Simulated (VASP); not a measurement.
# As2S (I4/mcm) in VASP: notebook

Runs on As2S. Level: PBE. Tasks: single point, relaxation of cell and atoms.

All numbers are computed with VASP 6.6.1; they aren't measurements. Logs are shortened: lines on timing, memory, paths and dates and some standing lists are left out, and cuts for length are marked.

## 1. The cell of the first run

The structure is tetragonal, space group I4/mcm (No. 140). The conventional cell has a = 6.665 Å, b = 6.665 Å, c = 5.548 Å, α = 90.00°, β = 90.00°, γ = 90.00°. As (site symmetry m2m) has 4 S at 2.84 Å and 11 As at 3.15 to 3.56 Å within 3.7 Å. Within 3.7 Å of S (site symmetry 422) lie 2 S at 2.77 Å and 8 As at 2.84 Å.

## 2. Single point, PBE

INCAR reads:

```
SYSTEM = As2S
ALGO = Normal
EDIFF = 1E-6
ENCUT = 500
GGA = PE
GGA_COMPAT = .False.
ISIF = 2
ISMEAR = 0
LASPH = .True.
LCHARG = .True.
LELF = .True.
LREAL = .False.
LVHAR = .True.
LWAVE = .False.
NBANDS = 25
NELM = 120
PREC = Accurate
SIGMA = 0.1
```

KPOINTS reads:

```
k-points
0
Gamma
  4 4 4
  0 0 0
```

POSCAR reads:

```
As2S
1.0
   -3.3324933841      3.3324933841      2.7739713492
    3.3324933841     -3.3324933841      2.7739713492
    3.3324933841      3.3324933841     -2.7739713492
As S
4 2
Direct
    0.6670000000      0.1670000000      0.8340000000
    0.1670000000      0.3330000000      0.5000000000
    0.3330000000      0.8330000000      0.1660000000
    0.8330000000      0.6670000000      0.5000000000
    0.2500000000      0.2500000000      0.0000000000
    0.7500000000      0.7500000000      0.0000000000
```

Potentials or basis: VASP PAW PBE potentials, release 64 (As, S).

Launch:

```console
> cat potpaw_PBE.64/As/POTCAR potpaw_PBE.64/S/POTCAR > POTCAR
> mpirun -np 1 vasp_std > vasp.out
```

OUTCAR:

```text
SYSTEM = As2S
   EDIFF = 1E-6
   ENCUT = 500
   GGA = PE
   ISIF = 2
   ISMEAR = 0
   LASPH = .True.
   LREAL = .False.
   NELM = 120
   PREC = Accurate

 ion  position               nearest neighbor table
   1  0.667  0.167  0.834-   5 2.84   6 2.84   5 2.84   6 2.84
   2  0.167  0.333  0.500-   6 2.84   5 2.84   5 2.84   6 2.84
   3  0.333  0.833  0.166-   5 2.84   6 2.84   5 2.84   6 2.84
   4  0.833  0.667  0.500-   5 2.84   6 2.84   6 2.84   5 2.84
   5  0.250  0.250  0.000-   6 2.77   6 2.77   1 2.84   2 2.84   3 2.84   4 2.84   2 2.84   4 2.84
                             1 2.84   3 2.84
   6  0.750  0.750  0.000-   5 2.77   5 2.77   1 2.84   3 2.84   4 2.84   3 2.84   4 2.84   1 2.84
                             2 2.84   2 2.84

  LATTYP: Found a body centered tetragonal cell.
 ALAT       =     6.6649867682
 C/A-ratio  =     0.8324011572

  Lattice vectors:

 A1 = (  -3.3324933841,   3.3324933841,   2.7739713492)
 A2 = (   3.3324933841,  -3.3324933841,   2.7739713492)
 A3 = (   3.3324933841,   3.3324933841,  -2.7739713492)

Analysis of symmetry for initial positions (statically):
=====================================================================
 Subroutine PRICEL returns:
 Original cell was already a primitive cell.

 Routine SETGRP: Setting up the symmetry group for a
 body centered tetragonal supercell.

 Subroutine GETGRP returns: Found 16 space group operations
 (whereof  8 operations were pure point group operations)
 out of a pool of 16 trial point group operations.

The static configuration has the point symmetry C_4h.
 The point group associated with its full space group is D_4h.

Analysis of symmetry for dynamics (positions and initial velocities):
=====================================================================
 Subroutine PRICEL returns:
 Original cell was already a primitive cell.

 Routine SETGRP: Setting up the symmetry group for a
 body centered tetragonal supercell.

 Subroutine GETGRP returns: Found 16 space group operations
 (whereof  8 operations were pure point group operations)
 out of a pool of 16 trial point group operations.

The dynamic configuration has the point symmetry C_4h.
 The point group associated with its full space group is D_4h.

 Subroutine INISYM returns: Found 16 space group operations
 (whereof  8 operations are pure point group operations),
 and found     1 'primitive' translations

----------------------------------------------------------------------------------------

                                     Primitive cell

  volume of cell :     123.2255

  direct lattice vectors                    reciprocal lattice vectors
    -3.332493384  3.332493384  2.773971349     0.000000000  0.150037807  0.180246995
     3.332493384 -3.332493384  2.773971349     0.150037807  0.000000000  0.180246995
     3.332493384  3.332493384 -2.773971349     0.150037807  0.150037807  0.000000000

  length of vectors
     5.468632494  5.468632494  5.468632494     0.234521476  0.234521476  0.212185502

  position of ions in fractional coordinates (direct lattice)
     0.667000000  0.167000000  0.834000000
     0.167000000  0.333000000  0.500000000
     0.333000000  0.833000000  0.166000000
     0.833000000  0.667000000  0.500000000
     0.250000000  0.250000000  0.000000000
     0.750000000  0.750000000  0.000000000

  ion indices of the primitive-cell ions
   primitive index   ion index
                 1           1
                 2           2
                 3           3
                 4           4
                 5           5
                 6           6

----------------------------------------------------------------------------------------

 KPOINTS: k-points

Automatic generation of k-mesh.
 Grid dimensions read from file:
 generate k-points for:    4    4    4

 Generating k-lattice:

  Cartesian coordinates                     Fractional coordinates (reciprocal lattice)
     0.000000000  0.037509452  0.045061749     0.250000000  0.000000000  0.000000000
     0.037509452  0.000000000  0.045061749     0.000000000  0.250000000  0.000000000
     0.037509452  0.037509452  0.000000000     0.000000000  0.000000000  0.250000000

  Length of vectors
     0.058630369  0.058630369  0.053046375

  Shift w.r.t. Gamma in fractional coordinates (k-lattice)
     0.000000000  0.000000000  0.000000000

 Subroutine IBZKPT returns following result:
 ===========================================

 Found     13 irreducible k-points:

 Following reciprocal coordinates:
            Coordinates               Weight
  0.000000  0.000000  0.000000      1.000000
  0.250000 -0.000000  0.000000      8.000000
  0.500000 -0.000000  0.000000      4.000000
  0.250000  0.250000  0.000000      8.000000
  0.500000  0.250000  0.000000     16.000000
 -0.250000  0.250000  0.000000      4.000000
  0.500000  0.500000  0.000000      2.000000
  0.250000  0.250000  0.250000      2.000000
 -0.250000  0.250000  0.250000      4.000000
  0.500000  0.500000  0.250000      4.000000
 -0.250000  0.500000  0.250000      8.000000
 -0.250000 -0.250000  0.250000      2.000000
  0.500000  0.500000  0.500000      1.000000
   k-points           NKPTS =     13   k-points in BZ     NKDIM =     13   number of bands    NBANDS=     25
   number of dos      NEDOS =    301   number of ions     NIONS =      6
   total plane-waves  NPLWV =  64000
   dimension x,y,z NGX =    40 NGY =   40 NGZ =   40
   dimension x,y,z NGXF=    80 NGYF=   80 NGZF=   80
   ions per type =               4   2
   NGX,Y,Z   is equivalent  to a cutoff of  12.16, 12.16, 12.16 a.u.
   NGXF,Y,Z  is equivalent  to a cutoff of  24.32, 24.32, 24.32 a.u.
 SYSTEM =  As2S
   PREC   = accura    normal or accurate (medium, high low for compatibility)
   ISTART =      0    job   : 0-new  1-cont  2-samecut
   ICHARG =      2    charge: 1-file 2-atom 10-const
   ISPIN  =      1    spin polarized calculation?
   LNONCOLLINEAR =      F non collinear calculations
   LSORBIT =      F    spin-orbit coupling
   LASPH  =      T    aspherical Exc in radial PAW
   ENCUT  =  500.0 eV  36.75 Ry    6.06 a.u.   9.97  9.97  9.97*2*pi/ulx,y,z
   NELM   =    120;   NELMIN=  2; NELMDL= -5     # of ELM steps
   EDIFF  = 0.1E-05   stopping-criterion for ELM
   LREAL  =      F    real-space projection
   EDIFFG = 0.1E-04   stopping-criterion for IOM
[... 44 lines left out ...]

 E-fermi :   5.4743     XC(G=0): -10.2488

 val. band max:        5.3459070498   @ k =  -0.2500   0.2500   0.2500
 cond. band min:       5.4793437369   @ k =   0.5000   0.5000   0.2500
 fundamental gap:      0.1334366871
 Fermi energy:         5.4743187888

 k-point     1 :       0.0000    0.0000    0.0000
  band No.  band energies     occupation
      1     -10.0097      2.00000
      2      -6.6282      2.00000
      3      -4.8733      2.00000
      4      -4.6915      2.00000
      5      -4.0376      2.00000
      6      -4.0376      2.00000
[... 17 lines left out ...]
     24       9.5874      0.00000
     25      12.6600      0.00000

 k-point     2 :       0.2500   -0.0000    0.0000
  band No.  band energies     occupation
      1      -9.6303      2.00000
      2      -7.2716      2.00000
      3      -5.1418      2.00000
      4      -4.9006      2.00000
      5      -4.4918      2.00000
      6      -4.1856      2.00000
[... 17 lines left out ...]
     24       9.1686      0.00000
     25      12.7008      0.00000

 k-point     3 :       0.5000   -0.0000    0.0000
  band No.  band energies     occupation
      1      -8.5835      2.00000
      2      -8.5835      2.00000
      3      -5.2074      2.00000
      4      -5.2074      2.00000
      5      -4.6023      2.00000
      6      -4.6023      2.00000
[... 17 lines left out ...]
     24       8.5317      0.00000
     25      12.8560      0.00000

 k-point     4 :       0.2500    0.2500    0.0000
  band No.  band energies     occupation
      1      -8.7891      2.00000
      2      -8.3174      2.00000
      3      -5.6426      2.00000
      4      -5.2263      2.00000
      5      -4.5563      2.00000
      6      -4.1294      2.00000
[... 17 lines left out ...]
     24       8.5838      0.00000
     25      12.2031      0.00000

 k-point     5 :       0.5000    0.2500    0.0000
  band No.  band energies     occupation
      1      -9.2611      2.00000
      2      -7.4986      2.00000
      3      -6.2524      2.00000
      4      -4.9005      2.00000
      5      -4.4364      2.00000
      6      -4.0296      2.00000
[... 17 lines left out ...]
     24       8.9229      0.00000
     25      12.6528      0.00000

 k-point     6 :      -0.2500    0.2500    0.0000
  band No.  band energies     occupation
      1      -9.7767      2.00000
      2      -6.6994      2.00000
      3      -5.9383      2.00000
      4      -4.6282      2.00000
      5      -4.2142      2.00000
      6      -4.0027      2.00000
[... 17 lines left out ...]
     24       9.4796      0.00000
     25      12.3030      0.00000

 k-point     7 :       0.5000    0.5000    0.0000
  band No.  band energies     occupation
      1      -9.4618      2.00000
      2      -6.7944      2.00000
      3      -6.7669      2.00000
      4      -4.4384      2.00000
      5      -4.3651      2.00000
      6      -4.1850      2.00000
[... 17 lines left out ...]
     24       9.6956      0.00000
     25      12.8485      0.00000

 k-point     8 :       0.2500    0.2500    0.2500
  band No.  band energies     occupation
      1      -8.5083      2.00000
      2      -8.5083      2.00000
      3      -5.8898      2.00000
      4      -5.8898      2.00000
      5      -3.8368      2.00000
      6      -3.8368      2.00000
[... 17 lines left out ...]
     24       7.9455      0.00000
     25      13.2003      0.00000

 k-point     9 :      -0.2500    0.2500    0.2500
  band No.  band energies     occupation
      1      -9.5506      2.00000
      2      -6.7747      2.00000
      3      -5.8183      2.00000
      4      -5.4993      2.00000
      5      -4.7857      2.00000
      6      -3.8925      2.00000
[... 17 lines left out ...]
     24       8.5305      0.00000
     25      12.4240      0.00000

 k-point    10 :       0.5000    0.5000    0.2500
  band No.  band energies     occupation
      1      -9.2490      2.00000
      2      -6.8458      2.00000
      3      -6.5116      2.00000
      4      -5.2191      2.00000
      5      -5.0475      2.00000
      6      -4.3349      2.00000
[... 17 lines left out ...]
     24       8.3920      0.00000
     25      12.9648      0.00000

 k-point    11 :      -0.2500    0.5000    0.2500
  band No.  band energies     occupation
      1      -8.9181      2.00000
      2      -7.7591      2.00000
      3      -5.8475      2.00000
      4      -5.6844      2.00000
      5      -4.6205      2.00000
      6      -4.4954      2.00000
[... 17 lines left out ...]
     24       7.9597      0.00000
     25      12.3247      0.00000

 k-point    12 :      -0.2500   -0.2500    0.2500
  band No.  band energies     occupation
      1      -9.0029      2.00000
      2      -8.0760      2.00000
      3      -5.2022      2.00000
      4      -5.2022      2.00000
      5      -4.7176      2.00000
      6      -4.4305      2.00000
[... 17 lines left out ...]
     24       8.1927      0.00000
     25      11.6662      0.00000

 k-point    13 :       0.5000    0.5000    0.5000
  band No.  band energies     occupation
      1      -8.9720      2.00000
      2      -6.9202      2.00000
      3      -6.0364      2.00000
      4      -6.0364      2.00000
      5      -5.3287      2.00000
      6      -4.9151      2.00000
[... 17 lines left out ...]
     24       7.6713      0.00000
     25      12.3881      0.00000

------------------------ aborting loop because EDIFF is reached ----------------------------------------

  FORCE on cell =-STRESS in cart. coord.  units (eV):
  Direction    XX          YY          ZZ          XY          YZ          ZX
  --------------------------------------------------------------------------------------
  -------------------------------------------------------------------------------------
  Total       -5.1308803     -5.1308803      0.1150551      0.0000000     -0.0000000     -0.0000000
  in kB      -66.7116851    -66.7116851      1.4959460      0.0000000     -0.0000000     -0.0000000
  external PRESSURE =     -43.9758081 kB  Pullay stress =       0.0000000 kB

 VOLUME and BASIS-vectors are now :
 -----------------------------------------------------------------------------
  energy-cutoff  :      500.00
  volume of cell :      123.23
      direct lattice vectors                 reciprocal lattice vectors
    -3.332493384  3.332493384  2.773971349     0.000000000  0.150037807  0.180246995
     3.332493384 -3.332493384  2.773971349     0.150037807  0.000000000  0.180246995
     3.332493384  3.332493384 -2.773971349     0.150037807  0.150037807  0.000000000

 POSITION                                       TOTAL-FORCE (eV/Angst)
 -----------------------------------------------------------------------------------
      1.11305      4.44555      0.00000        -0.445899     -0.445899      0.000000
      2.21944      1.11305      0.00000         0.445899     -0.445899      0.000000
      2.21944     -1.11305      2.77397         0.445899      0.445899     -0.000000
      1.11305      2.21944      2.77397        -0.445899      0.445899     -0.000000
      0.00000      0.00000      1.38699         0.000000      0.000000     -0.000000
      0.00000      0.00000      4.16096        -0.000000      0.000000     -0.000000
 -----------------------------------------------------------------------------------
    total drift:                               -0.000000     -0.000000      0.000000

  FREE ENERGIE OF THE ION-ELECTRON SYSTEM (eV)
  ---------------------------------------------------
  free  energy   TOTEN  =       -21.9063467592 eV

  energy  without entropy=      -21.8933173786  energy(sigma->0) =      -21.89983207
```

Run time: 44 s. Hardware: 1 thread of Intel Xeon 8481C, shared host; peak memory 0.24 GiB.

What came out:

* Free energy: -21.9063 eV
* Pressure: -4.4 GPa
* Largest force: 0.631 eV/Å
* Band gap on the k mesh: zero (bands 16 and 17 overlap by 0.79 eV)

Forces on the atoms (eV/Å):
```
As  -0.446 -0.446  0.000
As   0.446 -0.446  0.000
As   0.446  0.446  0.000
As  -0.446  0.446  0.000
S    0.000  0.000  0.000
S    0.000  0.000  0.000
```

Stress tensor (GPa, compression positive):
```
-6.67  0.00  0.00
 0.00 -6.67  0.00
 0.00  0.00  0.15
```

Caveat: the k points lie up to 0.37 Å⁻¹ apart, too coarse for converged energies and pressures of a metal.

## 3. Relaxation of cell and atoms, PBE

INCAR reads:

```
SYSTEM = As2S
PREC = Accurate
ENCUT = 500
EDIFF = 1E-7
ISMEAR = 0
SIGMA = 0.1
LREAL = .FALSE.
LASPH = .TRUE.
NELM = 120
ALGO = Normal
ISIF = 3
LWAVE = .FALSE.
LCHARG = .FALSE.
GGA = PE
IBRION = 2
NSW = 90
EDIFFG = -0.04
GGA_COMPAT = .FALSE.
NELMIN = 4
```

KPOINTS reads:

```
regular mesh
0
G
  4 4 4
  0 0 0
```

POSCAR is that of step 2.

Potentials or basis: VASP PAW PBE potentials, release 64 (As, S).

Launch:

```console
> cat potpaw_PBE.64/As/POTCAR potpaw_PBE.64/S/POTCAR > POTCAR
> mpirun -np 1 vasp_std > vasp.out
```

Wall time 7.9 min (1 thread of Intel Xeon 8481C, shared host); peak memory 0.26 GiB.

It converged, with:

| Property | Result |
| --- | --- |
| Free energy | -24.0094 eV |
| Relaxed volume | 19.81 Å³/atom |
| Relaxed cell | a = 5.450 Å, b = 5.450 Å, c = 5.450 Å, α = 117.19°, β = 117.19°, γ = 94.94° |
| Space group after relaxing (to 0.1 Å) | I4/mcm (No. 140) |
| Energy gained by relaxing | 350.5 meV/atom |
| Ionic steps | 19 |
| Pressure after relaxing | 0.0 GPa |
| Largest force after relaxing | 0.007 eV/Å |
| Band gap on the k mesh | zero (bands 16 and 17 overlap by 1.48 eV) |

Forces on the atoms (eV/Å):
```
As  -0.005 -0.005  0.000
As   0.005 -0.005  0.000
As   0.005  0.005  0.000
As  -0.005  0.005  0.000
S    0.000  0.000  0.000
S    0.000  0.000  0.000
```

Stress tensor (GPa, compression positive):
```
-0.07  0.00  0.00
 0.00 -0.07  0.00
 0.00  0.00  0.01
```

Step by step:
```
step  energy change (eV)  largest force (eV/Å)  pressure (GPa)  volume (Å³)
   1              0.0000                0.6306           -4.39       123.23
   2             -0.3594                0.9793            0.44       113.38
   3             -0.4309                0.9580            4.07       108.50
   4             -0.7496                0.7613            4.93       107.56
   5             -1.3693                0.0397            9.01       104.10
   6             -1.3192                0.7596           11.73       102.80
   7             -1.3751                0.2810            9.93       103.60
   8             -1.6749                0.6961            5.89       109.35
   9             -1.7461                1.0178            3.86       113.59
  10             -1.8591                0.4491            0.95       116.55
  11             -1.8749                0.2060           -0.48       118.32
  12             -1.9003                0.2017           -0.34       118.17
  13             -1.9735                0.1823            0.14       117.66
  14             -2.0777                0.1240            1.40       116.45
  15             -2.0823                0.1058            2.05       115.85
  16             -2.1000                0.0376            0.64       118.03
  17             -2.1007                0.0232            0.31       118.59
  18             -2.1023                0.0109            0.17       118.70
  19             -2.1031                0.0075           -0.04       118.88
```

Final structure:
```xyz
6
Lattice="-2.8401 2.8401 3.6843 2.8401 -2.8401 3.6843 2.8401 2.8401 -3.6843" Properties=species:S:1:pos:R:3 pbc="T T T"
As    0.9124    3.7525    0.0000
As    1.9278    0.9124    0.0000
As    1.9278   -0.9124    3.6843
As    0.9124    1.9278    3.6843
S     0.0000    0.0000    1.8421
S     0.0000    0.0000    5.5264
```

Levels at points of the mesh, in eV from the Fermi level:
| k point | band 12 | band 13 | band 14 | band 15 | band 16 | band 17 | band 18 | band 19 | band 20 |
| --- | --- | --- | --- | --- | --- | --- | --- | --- | --- |
| (0.00, 0.00, 0.00) | -4.69 | -4.56 | -2.00 | -1.14 | 0.60 | 0.60 | 1.89 | 2.83 | 3.64 |
| (0.50, 0.00, 0.00) | -3.21 | -1.91 | -1.91 | -1.04 | -1.04 | 0.60 | 0.60 | 1.83 | 1.83 |
| (0.50, 0.50, 0.00) | -2.75 | -2.38 | -1.43 | -1.08 | -0.96 | -0.57 | -0.36 | -0.15 | 1.97 |
| (0.50, 0.50, 0.50) | -3.20 | -2.74 | -2.57 | -1.69 | -0.83 | -0.83 | -0.60 | 0.63 | 0.63 |

Caveat: the k points lie up to 0.35 Å⁻¹ apart in the final cell, too coarse for converged energies and pressures of a metal.

The gap in the log of VASP goes by the Fermi energy; the results here count the filled bands.